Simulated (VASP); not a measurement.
# In (Fm-3m) in VASP: notebook

Runs on In. Level: PBE. Tasks: electric field gradients.

All numbers are computed with VASP 6.6.1; they aren't measurements. Logs are shortened: lines on timing, memory, paths and dates and some standing lists are left out, and cuts for length are marked.

### Step 1. The cell of the first run

It takes space group Fm-3m (No. 225, cubic). Conventional cell: a = 4.751 Å, b = 4.751 Å, c = 4.751 Å, α = 90.00°, β = 90.00°, γ = 90.00°. In (site symmetry m-3m) has 12 In at 3.36 Å within 4.4 Å.

### Step 2. Electric field gradients, PBE (volume scaled by 0.975)

INCAR

```
  ALGO = Normal
  EDIFF = 1E-8
  ENCUT = 520
  GGA = PE
  ISIF = 2
  ISMEAR = -1
  LASPH = T
  LCHARG = F
  LEFG = T
  LREAL = F
  LWAVE = F
  NBANDS = 12
  NELM = 80
  PREC = Accurate
  SIGMA = 0.05
```

KPOINTS

```
k-points
0
Gamma
  15 15 15
```

POSCAR

```
In
1.0
    0.0000000000      2.3754817403      2.3754817403
    2.3754817403      0.0000000000      2.3754817403
    2.3754817403      2.3754817403      0.0000000000
In
1
Direct
    0.0000000000      0.0000000000      0.0000000000
```

Potentials or basis: VASP PAW PBE potentials, release 64 (In_d).

Command:

```bash
> cat potpaw_PBE.64/In_d/POTCAR > POTCAR
> mpirun -np 1 vasp_std > vasp.out
```

OUTCAR:

```text
EDIFF = 1E-8
   ENCUT = 520
   GGA = PE
   ISIF = 2
   ISMEAR = -1
   LASPH = T
   LREAL = F
   NELM = 80
   PREC = Accurate

 ion  position               nearest neighbor table
   1  0.000  0.000  0.000-

  LATTYP: Found a face centered cubic cell.
 ALAT       =     4.7509634806

  Lattice vectors:

 A1 = (   0.0000000000,   2.3754817403,   2.3754817403)
 A2 = (   2.3754817403,   0.0000000000,   2.3754817403)
 A3 = (   2.3754817403,   2.3754817403,   0.0000000000)

Analysis of symmetry for initial positions (statically):
=====================================================================
 Subroutine PRICEL returns:
 Original cell was already a primitive cell.

 Routine SETGRP: Setting up the symmetry group for a
 face centered cubic supercell.

 Subroutine GETGRP returns: Found 48 space group operations
 (whereof 48 operations were pure point group operations)
 out of a pool of 48 trial point group operations.

The static configuration has the point symmetry O_h .

Analysis of symmetry for dynamics (positions and initial velocities):
=====================================================================
 Subroutine PRICEL returns:
 Original cell was already a primitive cell.

 Routine SETGRP: Setting up the symmetry group for a
 face centered cubic supercell.

 Subroutine GETGRP returns: Found 48 space group operations
 (whereof 48 operations were pure point group operations)
 out of a pool of 48 trial point group operations.

The dynamic configuration has the point symmetry O_h .

 Subroutine INISYM returns: Found 48 space group operations
 (whereof 48 operations are pure point group operations),
 and found     1 'primitive' translations

----------------------------------------------------------------------------------------

                                     Primitive cell

  volume of cell :      26.8093

  direct lattice vectors                    reciprocal lattice vectors
     0.000000000  2.375481740  2.375481740    -0.210483622  0.210483622  0.210483622
     2.375481740  0.000000000  2.375481740     0.210483622 -0.210483622  0.210483622
     2.375481740  2.375481740  0.000000000     0.210483622  0.210483622 -0.210483622

  length of vectors
     3.359438494  3.359438494  3.359438494     0.364568327  0.364568327  0.364568327

  position of ions in fractional coordinates (direct lattice)
     0.000000000  0.000000000  0.000000000

  ion indices of the primitive-cell ions
   primitive index   ion index
                 1           1

----------------------------------------------------------------------------------------

 KPOINTS: k-points

Automatic generation of k-mesh.
 Grid dimensions read from file:
 generate k-points for:   15   15   15

 Generating k-lattice:

  Cartesian coordinates                     Fractional coordinates (reciprocal lattice)
    -0.014032241  0.014032241  0.014032241     0.066666667  0.000000000  0.000000000
     0.014032241 -0.014032241  0.014032241     0.000000000  0.066666667  0.000000000
     0.014032241  0.014032241 -0.014032241     0.000000000  0.000000000  0.066666667

  Length of vectors
     0.024304555  0.024304555  0.024304555

  Shift w.r.t. Gamma in fractional coordinates (k-lattice)
     0.000000000  0.000000000  0.000000000

 Subroutine IBZKPT returns following result:
 ===========================================

 Found    120 irreducible k-points:

 Following reciprocal coordinates:
            Coordinates               Weight
  0.000000  0.000000  0.000000      1.000000
  0.066667  0.000000  0.000000      8.000000
  0.133333  0.000000  0.000000      8.000000
  0.200000  0.000000  0.000000      8.000000
  0.266667  0.000000  0.000000      8.000000
  0.333333  0.000000  0.000000      8.000000
[... 16 lines left out ...]
  0.133333  0.133333  0.000000      6.000000
  0.200000  0.133333  0.000000     24.000000
 [... further k-points ...]
   k-points           NKPTS =    120   k-points in BZ     NKDIM =    120   number of bands    NBANDS=     12
   number of dos      NEDOS =    301   number of ions     NIONS =      1
   total plane-waves  NPLWV =  21952
   dimension x,y,z NGX =    28 NGY =   28 NGZ =   28
   dimension x,y,z NGXF=    56 NGYF=   56 NGZF=   56
   ions per type =               1
   NGX,Y,Z   is equivalent  to a cutoff of  13.86, 13.86, 13.86 a.u.
   NGXF,Y,Z  is equivalent  to a cutoff of  27.71, 27.71, 27.71 a.u.
 SYSTEM =  unknown system
   PREC   = accura    normal or accurate (medium, high low for compatibility)
   ISTART =      0    job   : 0-new  1-cont  2-samecut
   ICHARG =      2    charge: 1-file 2-atom 10-const
   ISPIN  =      1    spin polarized calculation?
   LNONCOLLINEAR =      F non collinear calculations
   LSORBIT =      F    spin-orbit coupling
   LASPH  =      T    aspherical Exc in radial PAW
   ENCUT  =  520.0 eV  38.22 Ry    6.18 a.u.   6.25  6.25  6.25*2*pi/ulx,y,z
   NELM   =     80;   NELMIN=  2; NELMDL= -5     # of ELM steps
   EDIFF  = 0.1E-07   stopping-criterion for ELM
   LREAL  =      F    real-space projection
   EDIFFG = 0.1E-06   stopping-criterion for IOM
   NSW    =      0    number of steps for IOM
   IBRION =     -1    ionic relax: 0-MD 1-quasi-New 2-CG
   NFREE  =      0    steps in history (QN), initial steepest desc. (CG)
   ISIF   =      2    stress and relaxation
   ISYM   =      2    0-nonsym 1-usesym 2-fastsym
   POTIM  = 0.5000    time-step for ionic-motion
   TEBEG  =    0.0;   TEEND  =   0.0 temperature during run
   PSTRESS=    0.0 pullay stress
   NELECT =      13.0000    total number of electrons
   NUPDOWN=      -1.0000    fix difference up-down
   EMIN   =  10.00;   EMAX   =-10.00  energy-range for DOS
   EFERMI =   0.00;   METHOD = LEGACY
   ISMEAR =    -1;   SIGMA  =   0.05  broadening in eV -4-tet -1-fermi 0-gaus
   EFERMI_NEDOS =   21; number of points for ismear=-14 and -15
   IALGO  =     38    algorithm
   IMIX   =      4    mixing-type and parameters
     AMIX     =   0.40;   BMIX     =  1.00
     AMIX_MAG =   1.60;   BMIX_MAG =  1.00
  volume/ion in A,a.u.               =      26.81       180.92
  Fermi-wavevector in a.u.,A,eV,Ry     =   1.286158  2.430486 22.506783  1.654202
  Thomas-Fermi vector in A             =   2.418249
   LORBIT       =      0    0 simple, 1 ext, 2 COOP (PROOUT), +10 PAW based schemes
   GGA     = PE    functional components
   LHFCALC =     F    Hartree Fock is set to
   AEXX    =    0.0000 exact exchange contribution
   IVDW    =     0    specifies the selected vdW correction
   LEPSILON=     F    determine dielectric tensor
   LRPA    =     F    only Hartree local field effects (RPA)
 non-spin polarized calculation
  energy-cutoff  :      520.00
  volume of cell :       26.81
 maximum number of plane-waves:       745
 NGX is ok and might be reduce to    28
   NGX = 13   NGY = 13   NGZ = 13

 number of electron      13.0000001 magnetization

 Free energy of the ion-electron system (eV)
  ---------------------------------------------------
  ext. energy  EPLUGINS =         0.00000000
  ---------------------------------------------------
  free energy    TOTEN  =        -2.55837981 eV

  energy without entropy =       -2.55314215  energy(sigma->0) =       -2.55576098

 E-fermi :   7.2240     XC(G=0): -10.1382

 val. band max:        7.1988129972   @ k =  -0.4000   0.4000   0.1333
 cond. band min:       7.2389412955   @ k =  -0.3333   0.0667   0.0000
 fundamental gap:      0.0401282983
 Fermi energy:         7.2240462385

 k-point     1 :       0.0000    0.0000    0.0000
  band No.  band energies     occupation
      1      -7.3631      2.00000
      2      -7.3631      2.00000
      3      -7.3631      2.00000
      4      -7.2030      2.00000
      5      -7.2030      2.00000
      6      -2.1287      2.00000
      7      17.6026      0.00000
      8      17.6026      0.00000
      9      17.6026      0.00000
     10      18.7145      0.00000
     11      21.0340      0.00000
     12      21.0340      0.00000

 k-point     2 :       0.0667    0.0000    0.0000
  band No.  band energies     occupation
      1      -7.3641      2.00000
      2      -7.3558      2.00000
      3      -7.3558      2.00000
      4      -7.2039      2.00000
      5      -7.2039      2.00000
      6      -2.0333      2.00000
      7      16.3809      0.00000
      8      17.4279      0.00000
      9      17.4279      0.00000
     10      18.5264      0.00000
     11      21.3323      0.00000
     12      21.3323      0.00000

 k-point     3 :       0.1333    0.0000    0.0000
  band No.  band energies     occupation
      1      -7.3680      2.00000
      2      -7.3386      2.00000
      3      -7.3386      2.00000
      4      -7.2029      2.00000
      5      -7.2029      2.00000
      6      -1.7455      2.00000
      7      14.1854      0.00000
      8      17.0316      0.00000
      9      17.0316      0.00000
     10      18.4296      0.00000
     11      22.0766      0.00000
     12      22.0766      0.00000

 k-point     4 :       0.2000    0.0000    0.0000
  band No.  band energies     occupation
      1      -7.3758      2.00000
      2      -7.3248      2.00000
      3      -7.3248      2.00000
      4      -7.1895      2.00000
      5      -7.1895      2.00000
      6      -1.2611      2.00000
      7      11.9379      0.00000
      8      16.5881      0.00000
      9      16.5881      0.00000
     10      18.3463      0.00000
     11      21.7095      0.00000
     12      21.8783      0.00000

 k-point     5 :       0.2667    0.0000    0.0000
  band No.  band energies     occupation
      1      -7.3876      2.00000
      2      -7.3253      2.00000
      3      -7.3253      2.00000
      4      -7.1571      2.00000
      5      -7.1571      2.00000
      6      -0.5768      2.00000
      7       9.7897      0.00000
      8      16.1843      0.00000
      9      16.1843      0.00000
     10      18.2591      0.00000
     11      21.0248      0.00000
     12      21.0340      0.00000
[... 228 lines left out ...]
      1      -7.3731      2.00000
      2      -7.3275      2.00000
      3      -7.3243      2.00000
      4      -7.2183      2.00000
      5      -7.1847      2.00000
      6      -1.5203      2.00000
      7      13.4894      0.00000
      8      15.2126      0.00000
      9      17.7019      0.00000
     10      18.8584      0.00000
     11      21.2631      0.00000
     12      21.4956      0.00000

 k-point    22 :      -0.0667    0.0667    0.0000
  band No.  band energies     occupation
      1      -7.3686      2.00000
      2      -7.3469      2.00000
      3      -7.3401      2.00000
      4      -7.2126      2.00000
      5      -7.1967      2.00000
      6      -1.8738      2.00000
      7      15.6030      0.00000
      8      15.8869      0.00000
      9      17.7827      0.00000
     10      18.6694      0.00000
     11      21.1712      0.00000
     12      21.7408      0.00000

 k-point    23 :       0.1333    0.1333    0.0000
  band No.  band energies     occupation
      1      -7.3966      2.00000
      2      -7.3098      2.00000
      3      -7.3098      2.00000
      4      -7.2392      2.00000
      5      -7.1809      2.00000
      6      -1.6180      2.00000
      7      15.4997      0.00000
      8      15.4997      0.00000
      9      16.1025      0.00000
     10      17.2210      0.00000
     11      19.7595      0.00000
     12      23.4248      0.00000

 k-point    24 :       0.2000    0.1333    0.0000
  band No.  band energies     occupation
      1      -7.4083      2.00000
      2      -7.2903      2.00000
      3      -7.2859      2.00000
      4      -7.2504      2.00000
      5      -7.1666      2.00000
      6      -1.2636      2.00000
      7      13.6410      0.00000
      8      14.8864      0.00000
      9      15.9247      0.00000
     10      17.4554      0.00000
     11      18.6777      0.00000
     12      23.3626      0.00000

 [... further k-points ...]
[... 5 lines left out ...]
  --------------------------------------------------------------------------------------
  -------------------------------------------------------------------------------------
  Total        0.1491547      0.1491547      0.1491547     -0.0000000     -0.0000000     -0.0000000
  in kB        8.9137891      8.9137891      8.9137891     -0.0000000     -0.0000000     -0.0000000
  external PRESSURE =       8.9137891 kB  Pullay stress =       0.0000000 kB

 VOLUME and BASIS-vectors are now :
 -----------------------------------------------------------------------------
  energy-cutoff  :      520.00
  volume of cell :       26.81
      direct lattice vectors                 reciprocal lattice vectors
     0.000000000  2.375481740  2.375481740    -0.210483622  0.210483622  0.210483622
     2.375481740  0.000000000  2.375481740     0.210483622 -0.210483622  0.210483622
     2.375481740  2.375481740  0.000000000     0.210483622  0.210483622 -0.210483622

 POSITION                                       TOTAL-FORCE (eV/Angst)
 -----------------------------------------------------------------------------------
      0.00000      0.00000      0.00000         0.000000      0.000000     -0.000000
 -----------------------------------------------------------------------------------
    total drift:                               -0.000000     -0.000000     -0.000000

  FREE ENERGIE OF THE ION-ELECTRON SYSTEM (eV)
  ---------------------------------------------------
  free  energy   TOTEN  =        -2.5583798092 eV

  energy  without entropy=       -2.5531421527  energy(sigma->0) =       -2.55576098

 Electric field gradients (V/A^2)
---------------------------------------------------------------------
 ion       V_xx      V_yy      V_zz      V_xy      V_xz      V_yz
---------------------------------------------------------------------
   1      -0.000    -0.000    -0.000    -0.001    -0.001    -0.001
---------------------------------------------------------------------

 Electric field gradients after diagonalization (V/A^2)
 (convention: |V_zz| > |V_xx| > |V_yy|)
----------------------------------------------------------------------
 ion       V_xx      V_yy      V_zz     asymmetry (V_yy - V_xx)/ V_zz
----------------------------------------------------------------------
   1       0.001     0.001    -0.002       0.000
----------------------------------------------------------------------

           NMR quadrupolar parameters

 Cq : quadrupolar parameter    Cq=e*Q*V_zz/h
 eta: asymmetry parameters     (V_yy - V_xx)/ V_zz
 Q  : nuclear electric quadrupole moment in mb (millibarn)
----------------------------------------------------------------------
 ion       Cq(MHz)       eta       Q (mb)
----------------------------------------------------------------------
   1      -0.000       0.000       1.000
----------------------------------------------------------------------
```

Run time: 61 s. Hardware: 1 thread of Intel Xeon Platinum 8259CL at 2.50GHz (Skylake/Cascade Lake), shared host; peak memory 0.18 GiB.

Results:

| Quantity | Value |
| --- | --- |
| Free energy | -2.5584 eV |
| Pressure | 0.9 GPa |

Caveat: the cell differs from its parent crystal (volume scaled by 0.975); without QUAD_EFG the Cq values of the log hold for a quadrupole moment of 1 mb, not for the nuclei; spin-orbit coupling is left out, which moves the levels of the heavy elements.

### Step 3. Electric field gradients, PBE

This run uses another cell than the first one, of 27.50 Å³/atom, 1.026 times its volume.

INCAR

```
ALGO = Normal
EDIFF = 1E-8
ENCUT = 520
GGA = PE
ISIF = 2
ISMEAR = -1
LASPH = True
LCHARG = False
LEFG = True
LREAL = False
LWAVE = False
NBANDS = 12
NELM = 60
PREC = Accurate
SIGMA = 0.05
```

KPOINTS is that of step 2.

POSCAR

```
In
1.0
    0.0000000000      2.3956139014      2.3956139014
    2.3956139014      0.0000000000      2.3956139014
    2.3956139014      2.3956139014      0.0000000000
In
1
Direct
    0.0000000000      0.0000000000      0.0000000000
```

Potentials or basis: VASP PAW PBE potentials, release 64 (In_d).

Command:

```bash
> cat potpaw_PBE.64/In_d/POTCAR > POTCAR
> mpirun -np 1 vasp_std > vasp.out
```

OUTCAR:

```text
EDIFF = 1E-8
   ENCUT = 520
   GGA = PE
   ISIF = 2
   ISMEAR = -1
   LASPH = True
   LREAL = False
   NELM = 60
   PREC = Accurate

 ion  position               nearest neighbor table
   1  0.000  0.000  0.000-

  LATTYP: Found a face centered cubic cell.
 ALAT       =     4.7912278028

  Lattice vectors:

 A1 = (   0.0000000000,   2.3956139014,   2.3956139014)
 A2 = (   2.3956139014,   0.0000000000,   2.3956139014)
 A3 = (   2.3956139014,   2.3956139014,   0.0000000000)

Analysis of symmetry for initial positions (statically):
=====================================================================
 Subroutine PRICEL returns:
 Original cell was already a primitive cell.

 Routine SETGRP: Setting up the symmetry group for a
 face centered cubic supercell.

[... 540 lines left out ...]
  in kB       -0.2800879     -0.2800879     -0.2800879      0.0000000      0.0000000     -0.0000000
  external PRESSURE =      -0.2800879 kB  Pullay stress =       0.0000000 kB

 VOLUME and BASIS-vectors are now :
 -----------------------------------------------------------------------------
  energy-cutoff  :      520.00
  volume of cell :       27.50
      direct lattice vectors                 reciprocal lattice vectors
     0.000000000  2.395613901  2.395613901    -0.208714768  0.208714768  0.208714768
     2.395613901  0.000000000  2.395613901     0.208714768 -0.208714768  0.208714768
     2.395613901  2.395613901  0.000000000     0.208714768  0.208714768 -0.208714768

 POSITION                                       TOTAL-FORCE (eV/Angst)
 -----------------------------------------------------------------------------------
      0.00000      0.00000      0.00000         0.000000      0.000000      0.000000
 -----------------------------------------------------------------------------------
    total drift:                               -0.000000     -0.000000     -0.000000

  FREE ENERGIE OF THE ION-ELECTRON SYSTEM (eV)
  ---------------------------------------------------
  free  energy   TOTEN  =        -2.5604554374 eV

  energy  without entropy=       -2.5552424706  energy(sigma->0) =       -2.55784895

 Electric field gradients (V/A^2)
---------------------------------------------------------------------
 ion       V_xx      V_yy      V_zz      V_xy      V_xz      V_yz
---------------------------------------------------------------------
   1      -0.000    -0.000    -0.000    -0.001    -0.001    -0.001
---------------------------------------------------------------------

 Electric field gradients after diagonalization (V/A^2)
 (convention: |V_zz| > |V_xx| > |V_yy|)
----------------------------------------------------------------------
 ion       V_xx      V_yy      V_zz     asymmetry (V_yy - V_xx)/ V_zz
----------------------------------------------------------------------
   1       0.001     0.001    -0.003       0.000
----------------------------------------------------------------------

           NMR quadrupolar parameters

 Cq : quadrupolar parameter    Cq=e*Q*V_zz/h
 eta: asymmetry parameters     (V_yy - V_xx)/ V_zz
 Q  : nuclear electric quadrupole moment in mb (millibarn)
----------------------------------------------------------------------
 ion       Cq(MHz)       eta       Q (mb)
----------------------------------------------------------------------
   1      -0.000       0.000       1.000
----------------------------------------------------------------------
```

stdout:

```text
POSCAR found type information on POSCAR In
 POSCAR found :  1 types and       1 ions
 scaLAPACK will be used
 LDA part: xc-table for (Slater+PW92), standard interpolation
 POSCAR, INCAR and KPOINTS ok, starting setup
 FFT: planning ... GRIDC
 FFT: planning ... GRID_SOFT
 FFT: planning ... GRID
 WAVECAR not read
 entering main loop
ion   1
```

Run time: 65 s. Hardware: 1 thread of Intel Xeon Platinum 8259CL at 2.50GHz (Skylake/Cascade Lake), shared host; peak memory 0.17 GiB.

What came out:

```yaml
Free_energy: -2.5605 eV
Pressure: 0.0 GPa
```

Levels at points of the mesh, in eV from the Fermi level:
| k point | band 3 | band 4 | band 5 | band 6 | band 7 | band 8 | band 9 | band 10 |
| --- | --- | --- | --- | --- | --- | --- | --- | --- |
| (0.00, 0.00, 0.00) | -14.55 | -14.40 | -14.40 | -9.17 | 10.16 | 10.16 | 10.16 | 11.45 |

Caveat: without QUAD_EFG the Cq values of the log hold for a quadrupole moment of 1 mb, not for the nuclei; spin-orbit coupling is left out, which moves the levels of the heavy elements.
